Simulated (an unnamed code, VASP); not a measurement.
## Zn15SnO16 in VASP and in the unnamed code

```
Sn Zn O
1.0
     6.49862    0.00000    0.00000
    -3.24931    5.62797    0.00000
     0.00000    0.00000   10.41142
Sn Zn O
1 15 16
Direct
  0.16667 0.33333 0.26453
  0.16667 0.33333 0.73924
  0.16824 0.83412 0.24814
  0.16029 0.83015 0.75012
  0.66588 0.33176 0.24814
  0.66985 0.33971 0.75012
  0.66588 0.83412 0.24814
  0.66985 0.83015 0.75012
  0.33343 0.16657 0.98728
  0.33899 0.16101 0.50770
  0.33343 0.66686 0.98728
  0.33899 0.67798 0.50770
  0.83314 0.16657 0.98728
  0.82202 0.16101 0.50770
  0.83333 0.66667 0.00271
  0.83333 0.66667 0.49474
  0.33935 0.16065 0.17817
  0.33717 0.16283 0.69667
  0.33935 0.67870 0.17817
  0.33717 0.67433 0.69667
  0.82130 0.16065 0.17817
  0.82567 0.16283 0.69667
  0.83333 0.66667 0.19268
  0.83333 0.66667 0.68426
  0.16667 0.33333 0.48577
  0.16667 0.33333 0.93283
  0.16955 0.83478 0.43807
  0.16093 0.83047 0.93896
  0.66522 0.33045 0.43807
  0.66953 0.33907 0.93896
  0.66522 0.83478 0.43807
  0.66953 0.83047 0.93896
```

Alike in both runs: functional PBE; k mesh 3 × 3 × 2; occupations fermi-dirac, width 0.01 eV; no spin polarisation.

The unnamed code relaxed the structure, and its values are those at the end. VASP's run is a single point on that final structure, the one shown.

```csv
,VASP,unnamed code
version,VASP 6.6.1,unnamed code
potentials or method,"VASP PAW PBE potentials, release 64 (Sn_d, Zn, O)","plane-wave PAW, scalar-relativistic"
plane-wave cutoff (eV),520,420
valence electrons in the cell,290,290
```

|  | VASP | unnamed code | unnamed code less VASP |
| --- | --- | --- | --- |
| pressure (GPa) | 10.0 | 9.0 | -1.06 |
| rms of the force components (eV/Å) | 0.009 | 0.007 | -0.0022 |

With one functional, cell and mesh, what is left measures potentials, basis and numerics. The unnamed code's warnings: stress scf threshold loose.

How long it took:

|  | VASP | unnamed code |
| --- | --- | --- |
| wall time | not given | 6.7 min |
| run on | 1 core | 1 thread |
| processor | Intel Xeon 8259CL | Arm Neoverse V2 |
| launch command | `mpirun -np 1 vasp_std > vasp.out` | `dft run input.yaml --threads 1 --pin off --max-ram 3072MiB --backend cpu --events-out ev --progress --plain --runs-dir out` |

Each time is that of a single run on a host shared with other jobs, which can slow it. The unnamed code's time covers its whole relaxation, of 8 steps. The unnamed code was a development build.
